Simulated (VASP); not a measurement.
HfN, 2 atoms in the cell. The structure is cubic, space group Fm-3m (No. 225). Conventional cell: a = 4.512 Å, b = 4.512 Å, c = 4.512 Å, α = 90.00°, β = 90.00°, γ = 90.00°. Hf (site symmetry m-3m) has 6 N at 2.26 Å within 3.0 Å. N (site symmetry m-3m) has 6 Hf at 2.26 Å within 3.0 Å. 

```yaml
Program: VASP 6.6.1
Task: relaxation of cell and atoms
Functional: LDA
Potentials_or_basis: VASP PAW LDA potentials, release 64 (Hf_pv, N)
Cutoff: 600 eV
k_mesh: 13 × 13 × 13
Occupations: methfessel-paxton, width 0.05 eV
Spin: no spin polarisation
Dipole_correction: no
Further_INCAR_settings: ALGO = Normal; EDIFF = 1e-07; IBRION = 2; EDIFFG = -0.005; NSW = 60; ISIF = 3
```

Potentials or basis: VASP PAW LDA potentials, release 64 (Hf_pv, N).

Command:

```console
$ cat potpaw_LDA.64/Hf_pv/POTCAR potpaw_LDA.64/N/POTCAR > POTCAR
$ mpirun -np 1 vasp_std > vasp.out
```

Hardware: 1 thread of Intel Xeon 8481C (shared host).

**Question.** How long does it take, and how much memory?

**Answer.** Wall time 43 s on 1 thread of Intel Xeon 8481C, on a shared host, peak memory 0.18 GiB. Counts: scf iterations 35, k points 84, ion steps 4.
